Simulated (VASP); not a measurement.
# Ag (P-3m1) in VASP: a series of runs, part 2 of 2

VASP 6.6.1. Earlier steps stand in the parts before.

## 3. Relaxation of cell and atoms, PBE

This run uses another cell than the first one, of 17.86 Å³/atom.

INCAR

```
ALGO = Normal
EDIFF = 1E-7
EDIFFG = -0.001
ENCUT = 500
GGA = PE
GGA_COMPAT = False
IBRION = 2
ISIF = 3
ISMEAR = -1
LASPH = True
LCHARG = False
LREAL = False
LWAVE = False
NELM = 120
NELMIN = 4
NSW = 80
PREC = Accurate
SIGMA = 0.15
```

KPOINTS

```
k-points
0
Gamma
  12 12 4
```

POSCAR

```
Ag
1.0
    2.9466034084      0.0000000000      0.0000000000
   -1.4733017042      2.5518334066      0.0000000000
    0.0000000000      0.0000000000     11.8728822093
Ag
5
Direct
    0.6666666667      0.3333333333      0.8003994741
    0.0000000000      0.0000000000      0.0000000000
    0.3333333333      0.6666666667      0.1996005259
    0.6666666667      0.3333333333      0.3997431236
    0.3333333333      0.6666666667      0.6002568764
```

Potentials or basis: VASP PAW PBE potentials, release 64 (Ag).

Run with:

```
> cat potpaw_PBE.64/Ag/POTCAR > POTCAR
> mpirun -np 1 vasp_std > vasp.out
```

OUTCAR:

```text
EDIFF = 1E-7
   EDIFFG = -0.001
   ENCUT = 500
   GGA = PE
   IBRION = 2
   ISIF = 3
   ISMEAR = -1
   LASPH = True
   LREAL = False
   NELM = 120
   NELMIN = 4
   NSW = 80
   PREC = Accurate

 ion  position               nearest neighbor table
   1  0.667  0.333  0.800-   2 2.92   2 2.92   2 2.92   5 2.92   5 2.92   5 2.92
   2  0.000  0.000  0.000-   1 2.92   3 2.92   1 2.92   3 2.92   1 2.92   3 2.92
   3  0.333  0.667  0.200-   2 2.92   2 2.92   2 2.92   4 2.92   4 2.92   4 2.92
   4  0.667  0.333  0.400-   3 2.92   3 2.92   3 2.92   5 2.93   5 2.93   5 2.93
   5  0.333  0.667  0.600-   1 2.92   1 2.92   1 2.92   4 2.93   4 2.93   4 2.93

  LATTYP: Found a hexagonal cell.
 ALAT       =     2.9466034084
 C/A-ratio  =     4.0293451692

  Lattice vectors:

 A1 = (   2.9466034084,   0.0000000000,   0.0000000000)
 A2 = (  -1.4733017042,   2.5518334066,   0.0000000000)
 A3 = (   0.0000000000,   0.0000000000,  11.8728822093)

Analysis of symmetry for initial positions (statically):
=====================================================================
 Subroutine PRICEL returns:
 Original cell was already a primitive cell.

 Routine SETGRP: Setting up the symmetry group for a
 hexagonal supercell.

 Subroutine GETGRP returns: Found 12 space group operations
 (whereof 12 operations were pure point group operations)
 out of a pool of 24 trial point group operations.

The static configuration has the point symmetry D_3d.

Analysis of symmetry for dynamics (positions and initial velocities):
=====================================================================
 Subroutine PRICEL returns:
 Original cell was already a primitive cell.

 Routine SETGRP: Setting up the symmetry group for a
 hexagonal supercell.

 Subroutine GETGRP returns: Found 12 space group operations
 (whereof 12 operations were pure point group operations)
 out of a pool of 24 trial point group operations.

The dynamic configuration has the point symmetry D_3d.

 Subroutine INISYM returns: Found 12 space group operations
 (whereof 12 operations are pure point group operations),
 and found     1 'primitive' translations

----------------------------------------------------------------------------------------

                                     Primitive cell

  volume of cell :      89.2751

  direct lattice vectors                    reciprocal lattice vectors
     2.946603408  0.000000000  0.000000000     0.339373801  0.195937556  0.000000000
    -1.473301704  2.551833407  0.000000000     0.000000000  0.391875111  0.000000000
     0.000000000  0.000000000 11.872882209     0.000000000  0.000000000  0.084225547

  length of vectors
     2.946603408  2.946603408 11.872882209     0.391875111  0.391875111  0.084225547

  position of ions in fractional coordinates (direct lattice)
     0.666666667  0.333333333  0.800399474
     0.000000000  0.000000000  0.000000000
     0.333333333  0.666666667  0.199600526
     0.666666667  0.333333333  0.399743124
     0.333333333  0.666666667  0.600256876

  ion indices of the primitive-cell ions
   primitive index   ion index
                 1           1
                 2           2
                 3           3
                 4           4
                 5           5

[... 29 lines left out ...]
  0.083333  0.000000  0.000000      6.000000
  0.166667 -0.000000  0.000000      6.000000
  0.250000  0.000000  0.000000      6.000000
  0.333333 -0.000000  0.000000      6.000000
  0.416667  0.000000  0.000000      6.000000
[... 16 lines left out ...]
  0.166667 -0.000000  0.250000      6.000000
  0.000000  0.166667  0.250000      6.000000
 [... further k-points ...]
   k-points           NKPTS =     69   k-points in BZ     NKDIM =     69   number of bands    NBANDS=     33
   number of dos      NEDOS =    301   number of ions     NIONS =      5
   total plane-waves  NPLWV =  51840
   dimension x,y,z NGX =    24 NGY =   24 NGZ =   90
   dimension x,y,z NGXF=    48 NGYF=   48 NGZF=  180
   ions per type =               5
   NGX,Y,Z   is equivalent  to a cutoff of  13.54, 13.54, 12.60 a.u.
   NGXF,Y,Z  is equivalent  to a cutoff of  27.08, 27.08, 25.20 a.u.
 SYSTEM =  unknown system
   PREC   = accura    normal or accurate (medium, high low for compatibility)
   ISTART =      0    job   : 0-new  1-cont  2-samecut
   ICHARG =      2    charge: 1-file 2-atom 10-const
   ISPIN  =      1    spin polarized calculation?
   LNONCOLLINEAR =      F non collinear calculations
   LSORBIT =      F    spin-orbit coupling
   LASPH  =      T    aspherical Exc in radial PAW
   ENCUT  =  500.0 eV  36.75 Ry    6.06 a.u.   5.37  5.37 21.65*2*pi/ulx,y,z
   NELM   =    120;   NELMIN=  4; NELMDL= -5     # of ELM steps
   EDIFF  = 0.1E-06   stopping-criterion for ELM
   LREAL  =      F    real-space projection
   EDIFFG = -.1E-02   stopping-criterion for IOM
   NSW    =     80    number of steps for IOM
   IBRION =      2    ionic relax: 0-MD 1-quasi-New 2-CG
   NFREE  =      1    steps in history (QN), initial steepest desc. (CG)
   ISIF   =      3    stress and relaxation
   ISYM   =      2    0-nonsym 1-usesym 2-fastsym
   POTIM  = 0.5000    time-step for ionic-motion
   TEBEG  =    0.0;   TEEND  =   0.0 temperature during run
   PSTRESS=    0.0 pullay stress
   NELECT =      55.0000    total number of electrons
   NUPDOWN=      -1.0000    fix difference up-down
   EMIN   =  10.00;   EMAX   =-10.00  energy-range for DOS
   EFERMI =   0.00;   METHOD = LEGACY
   ISMEAR =    -1;   SIGMA  =   0.15  broadening in eV -4-tet -1-fermi 0-gaus
   EFERMI_NEDOS =   21; number of points for ismear=-14 and -15
   IALGO  =     38    algorithm
   IMIX   =      4    mixing-type and parameters
     AMIX     =   0.40;   BMIX     =  1.00
     AMIX_MAG =   1.60;   BMIX_MAG =  1.00
  volume/ion in A,a.u.               =      17.86       120.49
  Fermi-wavevector in a.u.,A,eV,Ry     =   1.393004  2.632396 26.401560  1.940460
  Thomas-Fermi vector in A             =   2.516692
   LORBIT       =      0    0 simple, 1 ext, 2 COOP (PROOUT), +10 PAW based schemes
   GGA     = PE    functional components
   LHFCALC =     F    Hartree Fock is set to
   AEXX    =    0.0000 exact exchange contribution
   IVDW    =     0    specifies the selected vdW correction
   LEPSILON=     F    determine dielectric tensor
   LRPA    =     F    only Hartree local field effects (RPA)
 conjugate gradient relaxation of ions
 non-spin polarized calculation
  energy-cutoff  :      500.00
  volume of cell :       89.28
 maximum number of plane-waves:      2336
 NGX is ok and might be reduce to    24

--------------------------------------- Ionic step        1  -------------------------------------------

 number of electron      55.0000027 magnetization

 Free energy of the ion-electron system (eV)
  ---------------------------------------------------
  ext. energy  EPLUGINS =         0.00000000
  ---------------------------------------------------
  free energy    TOTEN  =       -13.62712836 eV

  energy without entropy =      -13.52700821  energy(sigma->0) =      -13.57706828

------------------------ aborting loop because EDIFF is reached ----------------------------------------

  FORCE on cell =-STRESS in cart. coord.  units (eV):
  Direction    XX          YY          ZZ          XY          YZ          ZX
  --------------------------------------------------------------------------------------
  -------------------------------------------------------------------------------------
  Total       -0.0826127     -0.0826127      0.1881682      0.0000000      0.0000000     -0.0000000
  in kB       -1.4826118     -1.4826118      3.3769660      0.0000000      0.0000000     -0.0000000
  external PRESSURE =       0.1372475 kB  Pullay stress =       0.0000000 kB
[... 182 lines left out ...]
--------------------------------------- Ionic step        6  -------------------------------------------

 number of electron      55.0000021 magnetization

 Free energy of the ion-electron system (eV)
  ---------------------------------------------------
  ext. energy  EPLUGINS =         0.00000000
  ---------------------------------------------------
  free energy    TOTEN  =       -13.62764679 eV

  energy without entropy =      -13.52581573  energy(sigma->0) =      -13.57673126

 E-fermi :   7.8072     XC(G=0): -11.9361

 val. band max:        7.8041482494   @ k =   0.5000   0.0000   0.0000
 cond. band min:       7.8217079974   @ k =   0.4167   0.0833   0.5000
 fundamental gap:      0.0175597481
 Fermi energy:         7.8071666014

 k-point     1 :       0.0000    0.0000    0.0000
  band No.  band energies     occupation
      1       0.3702      2.00000
      2       1.4132      2.00000
      3       1.4155      2.00000
      4       1.7489      2.00000
      5       1.7580      2.00000
      6       3.1413      2.00000
[... 853 lines left out ...]
     32      15.5032      0.00000
     33      19.2887      0.00000

 [... further k-points ...]
[... 5 lines left out ...]
  --------------------------------------------------------------------------------------
  -------------------------------------------------------------------------------------
  Total        0.0019114      0.0019114      0.0017056      0.0000000     -0.0000000      0.0000000
  in kB        0.0343030      0.0343030      0.0306084      0.0000000     -0.0000000      0.0000000
  external PRESSURE =       0.0330714 kB  Pullay stress =       0.0000000 kB
[... 20 lines left out ...]
  FREE ENERGIE OF THE ION-ELECTRON SYSTEM (eV)
  ---------------------------------------------------
  free  energy   TOTEN  =       -13.6276467930 eV

  energy  without entropy=      -13.5258157276  energy(sigma->0) =      -13.57673126

 reached required accuracy - stopping structural energy minimisation
```

CONTCAR:

```text
Ag
   1.00000000000000
     2.9410669008189081    0.0000000000000000   -0.0000000000000000
    -1.4705334504094540    2.5470386503862601   -0.0000000000000000
     0.0000000000000000    0.0000000000000000   11.9178420880144458
  Ag
     5
Direct
     0.6666666667000030    0.3333333332999970    0.8003790042938032
     0.0000000000000000    0.0000000000000000    0.0000000000000000
     0.3333333332999970    0.6666666667000030    0.1996209957061969
     0.6666666667000030    0.3333333332999970    0.3997252248879128
     0.3333333332999970    0.6666666667000030    0.6002747751120870

  0.00000000E+00  0.00000000E+00  0.00000000E+00
  0.00000000E+00  0.00000000E+00  0.00000000E+00
  0.00000000E+00  0.00000000E+00  0.00000000E+00
  0.00000000E+00  0.00000000E+00  0.00000000E+00
  0.00000000E+00  0.00000000E+00  0.00000000E+00
```

Wall time 16 min (1 thread of Oxide Virtual Turin-like, shared host); peak memory 0.28 GiB.

What came out:

```yaml
Free_energy: -13.6276 eV
Energy_gained_by_relaxing: 0.1 meV/atom
Ionic_steps: 6
Pressure_after_relaxing: 0.0 GPa
Band_gap_on_the_k_mesh: zero (an odd number of electrons rules out a gap without spin polarisation)
```

Step by step:
| step | energy change (eV) | largest force (eV/Å) | pressure (GPa) | volume (Å³) |
| --- | --- | --- | --- | --- |
| 1 | 0.0000 | 0.0021 | 0.01 | 89.28 |
| 2 | -0.0004 | 0.0014 | -0.01 | 89.29 |
| 3 | -0.0005 | 0.0008 | -0.03 | 89.31 |
| 4 | -0.0005 | 0.0006 | -0.04 | 89.32 |
| 5 | -0.0005 | 0.0005 | 0.03 | 89.25 |
| 6 | -0.0005 | 0.0005 | 0.00 | 89.28 |

Final structure:
```yaml
crystal:
  lattice:
    - [2.94107, 0.00000, 0.00000]
    - [-1.47053, 2.54704, 0.00000]
    - [0.00000, 0.00000, 11.91784]
  atoms:
    - { symbol: Ag, position: [0.66667, 0.33333, 0.80038] }
    - { symbol: Ag, position: [0.00000, 0.00000, 0.00000] }
    - { symbol: Ag, position: [0.33333, 0.66667, 0.19962] }
    - { symbol: Ag, position: [0.66667, 0.33333, 0.39973] }
    - { symbol: Ag, position: [0.33333, 0.66667, 0.60027] }
```

The gap in the log of VASP goes by the Fermi energy; the results here count the filled bands.